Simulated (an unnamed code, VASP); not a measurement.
# TiO2 in VASP and in the unnamed code

POSCAR

```
TiO2
1.0
    4.6001622756      0.0000000000      0.0000000000
    0.0000000000      4.6001622756      0.0000000000
    0.0000000000      0.0000000000      2.9510772284
Ti O
2 4
Direct
    0.0000000000      0.0000000000      0.0000000000
    0.5000000000      0.5000000000      0.5000000000
    0.3043388831      0.3043388831      0.0000000000
    0.8043388831      0.1956611169      0.5000000000
    0.1956611169      0.8043388831      0.5000000000
    0.6956611169      0.6956611169      0.0000000000
```

INCAR.step1

```
SYSTEM = TiO2
ALGO = Normal
EDIFF = 1E-5
ENCUT = 520
GGA = PE
ISIF = 2
ISMEAR = 0
KPAR = 2
LASPH = .True.
LCHARG = .False.
LREAL = .False.
LWAVE = .True.
NBANDS = 33
NELM = 80
PREC = Accurate
SIGMA = 0.05
```

The input INCAR.step2:

```
SYSTEM = TiO2
AEXX = 0.25
ALGO = Normal
EDIFF = 1E-6
ENCUT = 520
ISIF = 2
ISMEAR = 0
ISTART = 1
KPAR = 2
LASPH = .True.
LCHARG = .False.
LHFCALC = .True.
LMIXTAU = .True.
LREAL = .False.
LWAVE = .False.
METAGGA = R2SCAN
NBANDS = 33
NELM = 80
PREC = Accurate
PRECFOCK = Fast
SIGMA = 0.05
```

KPOINTS

```
k-points
0
Gamma
  4 4 4
  0 0 0
```

Input for the unnamed code:

```yaml
crystal:
  lattice:
    - [4.6001622756, 0.0, 0.0]
    - [0.0, 4.6001622756, 0.0]
    - [0.0, 0.0, 2.9510772284]
  atoms:
    - { symbol: Ti, position: [0.0, 0.0, 0.0] }
    - { symbol: Ti, position: [0.5, 0.5, 0.5] }
    - { symbol: O, position: [0.3043388831, 0.3043388831, 0.0] }
    - { symbol: O, position: [0.8043388831, 0.1956611169, 0.5] }
    - { symbol: O, position: [0.1956611169, 0.8043388831, 0.5] }
    - { symbol: O, position: [0.6956611169, 0.6956611169, 0.0] }
basis:
  ecutwfc: 500
  ecutrho_ratio: 4
kpoints:
  mp_grid: { grid: [4, 4, 4] }
hamiltonian:
  xc: r2scan0
scf:
  occupations: { method: gaussian, width: 0.05 }
  n_extra_bands: 15
output:
  forces: true
  stress: true
  eigenvalues: true
  populations: true
  dos: { projected: true, de: 0.02 }
```

Alike in both runs: task single point; functional r2SCAN0; k mesh 4 × 4 × 4; occupations gaussian, width 0.05 eV; no spin polarisation.

```csv
,VASP,unnamed code
version,VASP 6.6.1,unnamed code
potentials or method,"VASP PAW PBE potentials, release 64 (Ti_sv, O)","scalar-relativistic, plane waves, PAW"
plane-wave cutoff (eV),520,500
valence electrons in the cell,48,48
```

|  | VASP | unnamed code | unnamed code less VASP |
| --- | --- | --- | --- |
| gap on the k mesh at the Fermi level (eV) | 4.43 | 4.42 | -0.015 |
| least direct gap on the mesh (eV) | 4.43 | 4.42 | -0.015 |
| pressure (GPa) | -4.7 | -5.9 | -1.17 |
| traceless stress, the component that is largest in VASP (GPa) | 0.79 | 0.40 | -0.386 |
| rms of the force components (eV/Å) | 0.078 | 0.094 | +0.0167 |

VASP's potentials were made for PBE, not for r2SCAN0. Atom by atom the forces differ by 0.017 eV/Å (rms over components). The unnamed code's warnings: stress exchange threshold loose, stress scf threshold loose.

The k mesh is coarse, so the values compare programs but aren't converged.

How long it took:

|  | VASP | unnamed code |
| --- | --- | --- |
| wall time | not given | 20 s |
| run on | 2 cores (one MPI rank each) | 4 threads |
| processor | Intel Xeon Platinum 8259CL (Skylake/Cascade Lake) | Arm Neoverse V2 |
| launch command | `mpirun -np 2 vasp_std > vasp.out` | `dft run input.yaml --threads 4 --pin off --max-ram 8192MiB --backend cpu --events-out ev --progress --plain --runs-dir out` |

Each run was timed once on a shared host, so it is rough. A run may also have computed things that aren't shown. The unnamed code was a development build. These times show the scale of the cost.
